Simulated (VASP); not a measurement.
# BaTe (R-3m) in VASP: settings compared

Aim: see how the results for BaTe move with the level of theory and the settings. Levels: PBE, r2SCAN, HSE06. Tasks: single point.

All numbers are computed with VASP 6.6.1; they aren't measurements. Logs are shortened: lines on timing, memory, paths and dates and some standing lists are left out, and cuts for length are marked.

### Step 1. The cell of the first run

It takes space group R-3m (No. 166, trigonal). The conventional cell has a = 4.918 Å, b = 4.918 Å, c = 12.414 Å, α = 90.00°, β = 90.00°, γ = 120.00°. Within 4.6 Å of Ba (site symmetry -3m) lie 6 Te at 3.51 Å. Within 4.6 Å of Te (site symmetry -3m) lie 6 Ba at 3.51 Å.

### Step 2. Single point, PBE (epitaxial 111 strain -1.6%)

Input file INCAR:

```
ALGO = Normal
EDIFF = 1E-6
ENCUT = 520
GGA = PE
ISIF = 2
ISMEAR = -1
LASPH = T
LCHARG = F
LREAL = F
LWAVE = F
NBANDS = 15
NELM = 80
PREC = Accurate
SIGMA = 0.02
```

Input file KPOINTS:

```
k-points
0
Gamma
  6 6 6
```

Input file POSCAR:

```
BaTe
1.0
    0.0708986538      3.5481802537      3.5481802537
    3.5481802537      0.0708986538      3.5481802537
    3.5481802537      3.5481802537      0.0708986538
Ba Te
1 1
Direct
    0.0000000000      0.0000000000      0.0000000000
    0.5000000000      0.5000000000      0.5000000000
```

Potentials or basis: VASP PAW PBE potentials, release 64 (Ba_sv, Te).

Command:

```bash
cat potpaw_PBE.64/Ba_sv/POTCAR potpaw_PBE.64/Te/POTCAR > POTCAR
mpirun -np 1 vasp_std > vasp.out
```

OUTCAR:

```text
EDIFF = 1E-6
   ENCUT = 520
   GGA = PE
   ISIF = 2
   ISMEAR = -1
   LASPH = T
   LREAL = F
   NELM = 80
   PREC = Accurate

 ion  position               nearest neighbor table
   1  0.000  0.000  0.000-   2 3.51   2 3.51   2 3.51   2 3.51   2 3.51   2 3.51
   2  0.500  0.500  0.500-   1 3.51   1 3.51   1 3.51   1 3.51   1 3.51   1 3.51

  LATTYP: Found a trigonal (rhomboedric) cell.
 ALAT       =     5.0183854819
 COS(alpha) =     0.5198779091

  Lattice vectors:

 A1 = (   0.0708986538,   3.5481802537,   3.5481802537)
 A2 = (   3.5481802537,   0.0708986538,   3.5481802537)
 A3 = (   3.5481802537,   3.5481802537,   0.0708986538)

Analysis of symmetry for initial positions (statically):
=====================================================================
 Subroutine PRICEL returns:
 Original cell was already a primitive cell.

 Routine SETGRP: Setting up the symmetry group for a
 trigonal (rhombohedral) supercell.

 Subroutine GETGRP returns: Found 12 space group operations
 (whereof 12 operations were pure point group operations)
 out of a pool of 12 trial point group operations.

The static configuration has the point symmetry D_3d.

Analysis of symmetry for dynamics (positions and initial velocities):
=====================================================================
 Subroutine PRICEL returns:
 Original cell was already a primitive cell.

 Routine SETGRP: Setting up the symmetry group for a
 trigonal (rhombohedral) supercell.

 Subroutine GETGRP returns: Found 12 space group operations
 (whereof 12 operations were pure point group operations)
 out of a pool of 12 trial point group operations.

The dynamic configuration has the point symmetry D_3d.

 Subroutine INISYM returns: Found 12 space group operations
 (whereof 12 operations are pure point group operations),
 and found     1 'primitive' translations

----------------------------------------------------------------------------------------

                                     Primitive cell

  volume of cell :      86.6628

  direct lattice vectors                    reciprocal lattice vectors
     0.070898654  3.548180254  3.548180254    -0.145212861  0.142368105  0.142368105
     3.548180254  0.070898654  3.548180254     0.142368105 -0.145212861  0.142368105
     3.548180254  3.548180254  0.070898654     0.142368105  0.142368105 -0.145212861

  length of vectors
     5.018385482  5.018385482  5.018385482     0.248242078  0.248242078  0.248242078

  position of ions in fractional coordinates (direct lattice)
     0.000000000  0.000000000  0.000000000
     0.500000000  0.500000000  0.500000000

  ion indices of the primitive-cell ions
   primitive index   ion index
                 1           1
                 2           2

----------------------------------------------------------------------------------------

 KPOINTS: k-points

Automatic generation of k-mesh.
 Grid dimensions read from file:
 generate k-points for:    6    6    6

 Generating k-lattice:

  Cartesian coordinates                     Fractional coordinates (reciprocal lattice)
    -0.024202143  0.023728017  0.023728017     0.166666667 -0.000000000 -0.000000000
     0.023728017 -0.024202143  0.023728017    -0.000000000  0.166666667 -0.000000000
     0.023728017  0.023728017 -0.024202143    -0.000000000 -0.000000000  0.166666667

  Length of vectors
     0.041373680  0.041373680  0.041373680

  Shift w.r.t. Gamma in fractional coordinates (k-lattice)
     0.000000000  0.000000000  0.000000000

 Subroutine IBZKPT returns following result:
 ===========================================

 Found     32 irreducible k-points:

 Following reciprocal coordinates:
            Coordinates               Weight
  0.000000  0.000000  0.000000      1.000000
  0.166667  0.000000 -0.000000      6.000000
  0.333333 -0.000000 -0.000000      6.000000
  0.500000 -0.000000 -0.000000      3.000000
  0.166667  0.166667  0.000000      6.000000
  0.333333  0.166667 -0.000000     12.000000
[... 16 lines left out ...]
  0.500000  0.500000  0.166667      6.000000
 -0.333333  0.500000  0.166667     12.000000
 [... further k-points ...]
   k-points           NKPTS =     32   k-points in BZ     NKDIM =     32   number of bands    NBANDS=     15
   number of dos      NEDOS =    301   number of ions     NIONS =      2
   total plane-waves  NPLWV =  64000
   dimension x,y,z NGX =    40 NGY =   40 NGZ =   40
   dimension x,y,z NGXF=    80 NGYF=   80 NGZF=   80
   ions per type =               1   1
   NGX,Y,Z   is equivalent  to a cutoff of  13.25, 13.25, 13.25 a.u.
   NGXF,Y,Z  is equivalent  to a cutoff of  26.50, 26.50, 26.50 a.u.
 SYSTEM =  unknown system
   PREC   = accura    normal or accurate (medium, high low for compatibility)
   ISTART =      0    job   : 0-new  1-cont  2-samecut
   ICHARG =      2    charge: 1-file 2-atom 10-const
   ISPIN  =      1    spin polarized calculation?
   LNONCOLLINEAR =      F non collinear calculations
   LSORBIT =      F    spin-orbit coupling
   LASPH  =      T    aspherical Exc in radial PAW
   ENCUT  =  520.0 eV  38.22 Ry    6.18 a.u.   9.33  9.33  9.33*2*pi/ulx,y,z
   NELM   =     80;   NELMIN=  2; NELMDL= -5     # of ELM steps
   EDIFF  = 0.1E-05   stopping-criterion for ELM
   LREAL  =      F    real-space projection
[... 7 lines left out ...]
   TEBEG  =    0.0;   TEEND  =   0.0 temperature during run
   PSTRESS=    0.0 pullay stress
   NELECT =      16.0000    total number of electrons
   NUPDOWN=      -1.0000    fix difference up-down
   EMIN   =  10.00;   EMAX   =-10.00  energy-range for DOS
   EFERMI =   0.00;   METHOD = LEGACY
   ISMEAR =    -1;   SIGMA  =   0.02  broadening in eV -4-tet -1-fermi 0-gaus
   EFERMI_NEDOS =   21; number of points for ismear=-14 and -15
   IALGO  =     38    algorithm
   IMIX   =      4    mixing-type and parameters
     AMIX     =   0.40;   BMIX     =  1.00
     AMIX_MAG =   1.60;   BMIX_MAG =  1.00
  volume/ion in A,a.u.               =      43.33       292.41
  Fermi-wavevector in a.u.,A,eV,Ry     =   0.932189  1.761581 11.823136  0.868976
  Thomas-Fermi vector in A             =   2.058761
   LORBIT       =      0    0 simple, 1 ext, 2 COOP (PROOUT), +10 PAW based schemes
   GGA     = PE    functional components
   LHFCALC =     F    Hartree Fock is set to
   AEXX    =    0.0000 exact exchange contribution
   IVDW    =     0    specifies the selected vdW correction
   LEPSILON=     F    determine dielectric tensor
   LRPA    =     F    only Hartree local field effects (RPA)
 non-spin polarized calculation
  energy-cutoff  :      520.00
  volume of cell :       86.66
 maximum number of plane-waves:      2353
 NGX is ok and might be reduce to    40

 number of electron      16.0000000 magnetization

 Free energy of the ion-electron system (eV)
  ---------------------------------------------------
  ext. energy  EPLUGINS =         0.00000000
  ---------------------------------------------------
  free energy    TOTEN  =        -8.61924507 eV

  energy without entropy =       -8.61924507  energy(sigma->0) =       -8.61924507

 E-fermi :   2.6413     XC(G=0):  -8.2039

 val. band max:        2.2480988120   @ k =   0.0000   0.0000   0.0000
 cond. band min:       3.7522832744   @ k =   0.5000   0.5000  -0.0000
 fundamental gap:      1.5041844624
 Fermi energy:         2.6412729634

 k-point     1 :       0.0000    0.0000    0.0000
  band No.  band energies     occupation
      1     -24.8394      2.00000
      2      -9.9883      2.00000
      3      -9.9882      2.00000
      4      -9.9882      2.00000
      5      -7.3052      2.00000
      6       2.1471      2.00000
      7       2.2481      2.00000
      8       2.2481      2.00000
      9       4.9330      0.00000
     10       5.1628      0.00000
     11       5.2063      0.00000
     12       5.2063      0.00000
     13       5.7558      0.00000
     14       5.7558      0.00000
     15       9.2014      0.00000

 k-point     2 :       0.1667    0.0000   -0.0000
  band No.  band energies     occupation
      1     -24.8362      2.00000
      2     -10.1022      2.00000
      3      -9.9924      2.00000
      4      -9.9903      2.00000
      5      -7.1208      2.00000
      6       1.4375      2.00000
      7       1.7780      2.00000
      8       1.8767      2.00000
      9       5.1597      0.00000
     10       5.3852      0.00000
     11       5.5372      0.00000
     12       6.2012      0.00000
     13       6.5108      0.00000
     14       6.5145      0.00000
     15      10.0462      0.00000

 k-point     3 :       0.3333   -0.0000   -0.0000
  band No.  band energies     occupation
      1     -24.8297      2.00000
      2     -10.2995      2.00000
      3     -10.0007      2.00000
      4      -9.9944      2.00000
      5      -6.7710      2.00000
      6       0.4140      2.00000
      7       1.2355      2.00000
      8       1.3471      2.00000
      9       5.5979      0.00000
     10       6.2225      0.00000
     11       6.4131      0.00000
     12       7.5505      0.00000
     13       8.1339      0.00000
     14       8.1402      0.00000
     15      10.2503      0.00000
[... 343 lines left out ...]
 k-point    23 :       0.5000    0.5000    0.1667
  band No.  band energies     occupation
      1     -24.8242      2.00000
      2     -10.1935      2.00000
      3     -10.1025      2.00000
      4     -10.0488      2.00000
      5      -6.9709      2.00000
      6       0.9217      2.00000
      7       1.3755      2.00000
      8       1.6786      2.00000
      9       4.3341      0.00000
     10       7.0732      0.00000
     11       7.2901      0.00000
     12       7.4375      0.00000
     13       7.6279      0.00000
     14       8.0485      0.00000
     15       9.8863      0.00000

 k-point    24 :      -0.3333    0.5000    0.1667
  band No.  band energies     occupation
      1     -24.8228      2.00000
      2     -10.1608      2.00000
      3     -10.1145      2.00000
      4     -10.0963      2.00000
      5      -6.9557      2.00000
      6       1.1396      2.00000
      7       1.1520      2.00000
      8       1.4679      2.00000
      9       4.7737      0.00000
     10       6.7334      0.00000
     11       6.8727      0.00000
     12       7.4442      0.00000
     13       7.9339      0.00000
     14       8.6514      0.00000
     15      10.2503      0.00000

 [... further k-points ...]
[... 5 lines left out ...]
  --------------------------------------------------------------------------------------
  -------------------------------------------------------------------------------------
  Total        0.4393650      0.4393650      0.4393650     -0.1266442     -0.1266442     -0.1266442
  in kB        8.1227527      8.1227527      8.1227527     -2.3413330     -2.3413330     -2.3413330
  external PRESSURE =       8.1227527 kB  Pullay stress =       0.0000000 kB

 VOLUME and BASIS-vectors are now :
 -----------------------------------------------------------------------------
  energy-cutoff  :      520.00
  volume of cell :       86.66
      direct lattice vectors                 reciprocal lattice vectors
     0.070898654  3.548180254  3.548180254    -0.145212861  0.142368105  0.142368105
     3.548180254  0.070898654  3.548180254     0.142368105 -0.145212861  0.142368105
     3.548180254  3.548180254  0.070898654     0.142368105  0.142368105 -0.145212861

 POSITION                                       TOTAL-FORCE (eV/Angst)
 -----------------------------------------------------------------------------------
      0.00000      0.00000      0.00000        -0.000000     -0.000000     -0.000000
      3.58363      3.58363      3.58363         0.000000      0.000000      0.000000
 -----------------------------------------------------------------------------------
    total drift:                                0.000000     -0.000000     -0.000000

  FREE ENERGIE OF THE ION-ELECTRON SYSTEM (eV)
  ---------------------------------------------------
  free  energy   TOTEN  =        -8.6192450694 eV

  energy  without entropy=       -8.6192450694  energy(sigma->0) =       -8.61924507
```

Run time: 30 s. Hardware: 1 thread of AMD EPYC 9R14 (Zen 4), shared host; peak memory 0.22 GiB.

What came out:

- Free energy: -8.6192 eV
- Pressure: 0.8 GPa
- Band gap on the k mesh: 1.50 eV (least direct gap 1.88 eV)

Stress tensor (GPa, compression positive):
```
 0.81 -0.23 -0.23
-0.23  0.81 -0.23
-0.23 -0.23  0.81
```

Levels at points of the mesh, in eV from the valence-band top:
```csv
k point,band 6,band 7,band 8,band 9,band 10,band 11
"(0.00, 0.00, 0.00)",-0.10,0.00,0.00,2.68,2.91,2.96
"(0.50, 0.00, 0.00)",-2.24,-1.23,-1.11,4.13,4.56,4.90
"(0.50, 0.50, 0.00)",-1.17,-0.46,-0.38,1.50,4.37,4.55
"(0.50, 0.50, 0.50)",-2.26,-1.06,-1.06,4.18,4.63,4.75
```

Caveat: the cell differs from its parent crystal (epitaxial 111 strain -1.6%); spin-orbit coupling is left out, which moves the levels of the heavy elements.

[end of part 1 of 2]
